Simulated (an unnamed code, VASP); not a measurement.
## Ca: VASP beside the unnamed code

File POSCAR:

```
Ca
1.0
    0.0000000000      2.7517917015      2.7517917015
    2.7517917015      0.0000000000      2.7517917015
    2.7517917015      2.7517917015      0.0000000000
Ca
1
Direct
    0.0000000000      0.0000000000      0.0000000000
```

Contents of INCAR.step1:

```
ALGO     = Normal         # electronic algorithm
EDIFF    = 1E-5           # SCF threshold, eV
ENCUT    = 550            # plane-wave cutoff, eV
GGA      = PE             # functional
GGA_COMPAT= False        
ISMEAR   = 0              # smearing method
LASPH    = True           # aspherical terms in the spheres
LCHARG   = False          # write CHGCAR
LREAL    = False          # projectors in reciprocal space
LWAVE    = True           # write WAVECAR
NBANDS   = 11             # bands
NELM     = 120            # most SCF steps
PREC     = Accurate       # precision mode
SIGMA    = 0.05           # smearing width, eV
```

File INCAR.step2:

```
ALGO     = Normal         # electronic algorithm
EDIFF    = 1E-6           # SCF threshold, eV
ENCUT    = 550            # plane-wave cutoff, eV
GGA_COMPAT= False        
ISIF     = 2              # what is computed and relaxed
ISMEAR   = 0              # smearing method
ISTART   = 1            
LASPH    = True           # aspherical terms in the spheres
LCHARG   = False          # write CHGCAR
LMIXTAU  = True         
LREAL    = False          # projectors in reciprocal space
LWAVE    = False          # write WAVECAR
METAGGA  = R2SCAN         # meta-GGA
NBANDS   = 11             # bands
NELM     = 120            # most SCF steps
PREC     = Accurate       # precision mode
SIGMA    = 0.05           # smearing width, eV
```

The input KPOINTS:

```
k-points
0
Gamma
  14 14 14
```

Input for the unnamed code:

```yaml
crystal:
  lattice:
    - [0.0, 2.7517918051, 2.7517918051]
    - [2.7517918051, 0.0, 2.7517918051]
    - [2.7517918051, 2.7517918051, 0.0]
  atoms:
    - { symbol: Ca, position: [0.0, 0.0, 0.0] }
basis:
  ecutwfc: 500
  ecutrho_ratio: 4
kpoints:
  mp_grid: { grid: [14, 14, 14] }
hamiltonian:
  xc: r2scan
scf:
  occupations: { method: gaussian, width: 0.05 }
output:
  forces: true
  stress: true
  eigenvalues: true
```

Alike in both runs: task single point; functional r2SCAN; k mesh 14 × 14 × 14; occupations gaussian, width 0.05 eV; no spin polarisation.

|  | VASP | unnamed code |
| --- | --- | --- |
| version | VASP 6.6.1 | unnamed code |
| potentials or method | VASP PAW PBE potentials, release 64 (Ca_sv) | scalar-relativistic, plane waves, PAW |
| plane-wave cutoff (eV) | 550 | 500 |
| valence electrons in the cell | 10 | 10 |

|  | VASP | unnamed code | unnamed code less VASP |
| --- | --- | --- | --- |
| gap on the k mesh at the Fermi level (eV) | none | none | - |
| pressure (GPa) | 0.7 | 0.7 | -0.06 |

VASP's potentials were made for PBE, not for r2SCAN. A gap of «none» marks a metal or a gap that the smearing closes.
